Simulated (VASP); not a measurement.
# Mg2CdO3 (R-3m) in VASP: single point with PBE

Aim: the single point of Mg2CdO3 with PBE.

All numbers are computed with VASP 6.6.1; they aren't measurements. Logs are shortened: lines on timing, memory, paths and dates and some standing lists are left out, and cuts for length are marked.

## (1) The cell of the first run

The structure is trigonal, space group R-3m (No. 166). Conventional cell: a = 5.917 Å, b = 5.917 Å, c = 9.849 Å, α = 90.00°, β = 90.00°, γ = 120.00°. Within 2.6 Å of Mg (site symmetry 3m) lie 3 O at 1.95 Å and 1 Cd at 2.57 Å. Cd (site symmetry -3m) has 6 O at 2.37 Å and 2 Mg at 2.57 Å within 3.1 Å. O (site symmetry 2/m) has 2 Mg at 1.95 Å and 2 Cd at 2.37 Å within 2.6 Å.

The cell was generated, and may not be a known phase.

## (2) Single point, PBE

INCAR reads:

```
SYSTEM = Mg2CdO3
PREC     = Accurate       ! precision mode
ENCUT    = 600            ! plane-wave cutoff, eV
EDIFF    = 1E-6           ! SCF threshold, eV
ISMEAR   = 0              ! smearing method
SIGMA    = 0.15           ! smearing width, eV
LREAL    = .FALSE.        ! projectors in reciprocal space
LASPH    = .TRUE.         ! aspherical terms in the spheres
NELM     = 120            ! most SCF steps
ALGO     = Normal         ! electronic algorithm
ISIF     = 2              ! what is computed and relaxed
LWAVE    = .FALSE.        ! write WAVECAR
LCHARG   = .FALSE.        ! write CHGCAR
GGA      = PE             ! functional
NBANDS   = 26             ! bands
GGA_COMPAT= .FALSE.
```

KPOINTS reads:

```
regular mesh
0
G
  3 3 3
  0 0 0
```

POSCAR reads:

```
Mg2CdO3
1.0
    2.9582904969      1.7079698133      3.2831396633
   -2.9582904969      1.7079698133      3.2831396633
    0.0000000000     -3.4159396308      3.2831396611
Mg Cd O
2 1 3
Direct
    0.7387434899      0.7387434899      0.7387434899
    0.2612565101      0.2612565101      0.2612565101
    0.0000000000      0.0000000000      0.0000000000
    0.0000000000      0.5000000000      0.0000000000
    0.5000000000      0.0000000000      0.0000000000
    0.0000000000      0.0000000000      0.5000000000
```

Potentials or basis: VASP PAW PBE potentials, release 64 (Mg, Cd, O).

Run with:

```console
cat potpaw_PBE.64/Mg/POTCAR potpaw_PBE.64/Cd/POTCAR potpaw_PBE.64/O/POTCAR > POTCAR
mpirun -np 1 vasp_std > vasp.out
```

OUTCAR:

```text
SYSTEM = Mg2CdO3
   PREC = Accurate
   ENCUT = 600
   EDIFF = 1E-6
   ISMEAR = 0
   LREAL = .FALSE.
   LASPH = .TRUE.
   NELM = 120
   ISIF = 2
   GGA = PE

 ion  position               nearest neighbor table
   1  0.739  0.739  0.739-   6 1.95   5 1.95   4 1.95   3 2.57   3 3.49   3 3.49   3 3.49
   2  0.261  0.261  0.261-   6 1.95   5 1.95   4 1.95   3 2.57   3 3.49   3 3.49   3 3.49
   3  0.000  0.000  0.000-   6 2.37   6 2.37   4 2.37   5 2.37   4 2.37   5 2.37   1 2.57   2 2.57
                             2 3.49   1 3.49   2 3.49   1 3.49   2 3.49   1 3.49
   4  0.000  0.500  0.000-   1 1.95   2 1.95   3 2.37   3 2.37
   5  0.500  0.000  0.000-   1 1.95   2 1.95   3 2.37   3 2.37
   6  0.000  0.000  0.500-   1 1.95   2 1.95   3 2.37   3 2.37

  LATTYP: Found a trigonal (rhomboedric) cell.
 ALAT       =     4.7378950596
 COS(alpha) =     0.2202762586

  Lattice vectors:

 A1 = (   2.9582904969,   1.7079698133,   3.2831396633)
 A2 = (  -2.9582904969,   1.7079698133,   3.2831396633)
 A3 = (   0.0000000000,  -3.4159396308,   3.2831396611)

Analysis of symmetry for initial positions (statically):
=====================================================================
 Subroutine PRICEL returns:
 Original cell was already a primitive cell.

 Routine SETGRP: Setting up the symmetry group for a
 trigonal (rhombohedral) supercell.

 Subroutine GETGRP returns: Found 12 space group operations
 (whereof 12 operations were pure point group operations)
 out of a pool of 12 trial point group operations.

The static configuration has the point symmetry D_3d.

Analysis of symmetry for dynamics (positions and initial velocities):
=====================================================================
 Subroutine PRICEL returns:
 Original cell was already a primitive cell.

 Routine SETGRP: Setting up the symmetry group for a
 trigonal (rhombohedral) supercell.

 Subroutine GETGRP returns: Found 12 space group operations
 (whereof 12 operations were pure point group operations)
 out of a pool of 12 trial point group operations.

The dynamic configuration has the point symmetry D_3d.

 Subroutine INISYM returns: Found 12 space group operations
 (whereof 12 operations are pure point group operations),
 and found     1 'primitive' translations

----------------------------------------------------------------------------------------

                                     Primitive cell
[... 82 lines left out ...]
   EDIFFG = 0.1E-04   stopping-criterion for IOM
   NSW    =      0    number of steps for IOM
   IBRION =     -1    ionic relax: 0-MD 1-quasi-New 2-CG
   NFREE  =      0    steps in history (QN), initial steepest desc. (CG)
   ISIF   =      2    stress and relaxation
   ISYM   =      2    0-nonsym 1-usesym 2-fastsym
   POTIM  = 0.5000    time-step for ionic-motion
   TEBEG  =    0.0;   TEEND  =   0.0 temperature during run
   PSTRESS=    0.0 pullay stress
   NELECT =      34.0000    total number of electrons
   NUPDOWN=      -1.0000    fix difference up-down
   EMIN   =  10.00;   EMAX   =-10.00  energy-range for DOS
   EFERMI =   0.00;   METHOD = LEGACY
   ISMEAR =     0;   SIGMA  =   0.15  broadening in eV -4-tet -1-fermi 0-gaus
   EFERMI_NEDOS =   21; number of points for ismear=-14 and -15
   IALGO  =     38    algorithm
   IMIX   =      4    mixing-type and parameters
     AMIX     =   0.40;   BMIX     =  1.00
     AMIX_MAG =   1.60;   BMIX_MAG =  1.00
  volume/ion in A,a.u.               =      16.59       111.95
  Fermi-wavevector in a.u.,A,eV,Ry     =   1.144407  2.162616 17.819114  1.309668
  Thomas-Fermi vector in A             =   2.281099
   LORBIT       =      0    0 simple, 1 ext, 2 COOP (PROOUT), +10 PAW based schemes
   GGA     = PE    functional components
   LHFCALC =     F    Hartree Fock is set to
   AEXX    =    0.0000 exact exchange contribution
   IVDW    =     0    specifies the selected vdW correction
   LEPSILON=     F    determine dielectric tensor
   LRPA    =     F    only Hartree local field effects (RPA)
 non-spin polarized calculation
 Gauss-broadening in eV      SIGMA  =   0.15
  energy-cutoff  :      600.00
  volume of cell :       99.53
 maximum number of plane-waves:      3343
 NGX is ok and might be reduce to    40

 number of electron      33.9999988 magnetization

 Free energy of the ion-electron system (eV)
  ---------------------------------------------------
  ext. energy  EPLUGINS =         0.00000000
  ---------------------------------------------------
  free energy    TOTEN  =       -27.21996516 eV

  energy without entropy =      -27.20855810  energy(sigma->0) =      -27.21426163

 E-fermi :   0.6107     XC(G=0):  -8.7753

 val. band max:        0.5943982952   @ k =   0.0000   0.0000   0.0000
 cond. band min:       2.3866101957   @ k =   0.3333   0.0000   0.0000
 fundamental gap:      1.7922119005
 Fermi energy:         0.6107408203

 k-point     1 :       0.0000    0.0000    0.0000
  band No.  band energies     occupation
      1     -16.1610      2.00000
      2     -15.4563      2.00000
      3     -15.4563      2.00000
      4      -6.2442      2.00000
      5      -6.0309      2.00000
      6      -6.0309      2.00000
[... 163 lines left out ...]
     25      10.6430      0.00000
     26      11.4009      0.00000

------------------------ aborting loop because EDIFF is reached ----------------------------------------

  FORCE on cell =-STRESS in cart. coord.  units (eV):
  Direction    XX          YY          ZZ          XY          YZ          ZX
  --------------------------------------------------------------------------------------
  -------------------------------------------------------------------------------------
  Total        0.0918523      0.0918523      0.0885619      0.0000000      0.0000000      0.0000000
  in kB        1.4785607      1.4785607      1.4255940      0.0000000      0.0000000      0.0000000
  external PRESSURE =       1.4609051 kB  Pullay stress =       0.0000000 kB

 VOLUME and BASIS-vectors are now :
 -----------------------------------------------------------------------------
  energy-cutoff  :      600.00
  volume of cell :       99.53
      direct lattice vectors                 reciprocal lattice vectors
     2.958290497  1.707969813  3.283139663     0.169016532  0.097581740  0.101528831
    -2.958290497  1.707969813  3.283139663    -0.169016532  0.097581740  0.101528831
     0.000000000 -3.415939631  3.283139661     0.000000000 -0.195163480  0.101528831

 POSITION                                       TOTAL-FORCE (eV/Angst)
 -----------------------------------------------------------------------------------
      0.00000     -0.00000      7.27619         0.000000     -0.000000      0.013594
      0.00000     -0.00000      2.57322         0.000000      0.000000     -0.013594
      0.00000      0.00000      0.00000         0.000000      0.000000      0.000000
     -1.47915      0.85398      1.64157         0.000000      0.000000      0.000000
      1.47915      0.85398      1.64157         0.000000      0.000000      0.000000
      0.00000     -1.70797      1.64157        -0.000000      0.000000      0.000000
 -----------------------------------------------------------------------------------
    total drift:                                0.000000      0.000000     -0.000000

  FREE ENERGIE OF THE ION-ELECTRON SYSTEM (eV)
  ---------------------------------------------------
  free  energy   TOTEN  =       -27.2199651580 eV

  energy  without entropy=      -27.2085581023  energy(sigma->0) =      -27.21426163
```

Wall time 24 s (1 thread of Intel Xeon 8481C, shared host); peak memory 0.25 GiB.

What came out:

```yaml
Free_energy: -27.2200 eV
Pressure: 0.1 GPa
Largest_force: 0.014 eV/Å
Band_gap_on_the_k_mesh: 0.09 eV (least direct gap 0.21 eV)
```

Forces in eV/Å, atoms in the order of the input:
```
Mg   0.000  0.000  0.014
Mg   0.000  0.000 -0.014
Cd   0.000  0.000  0.000
O    0.000  0.000  0.000
O    0.000  0.000  0.000
O    0.000  0.000  0.000
```

Caveat: the k points lie up to 0.46 Å⁻¹ apart; semilocal functionals underestimate gaps, and a narrow one can read as zero. A k mesh can miss the band edges.

The gap in the log of VASP goes by the Fermi energy; the results here count the filled bands.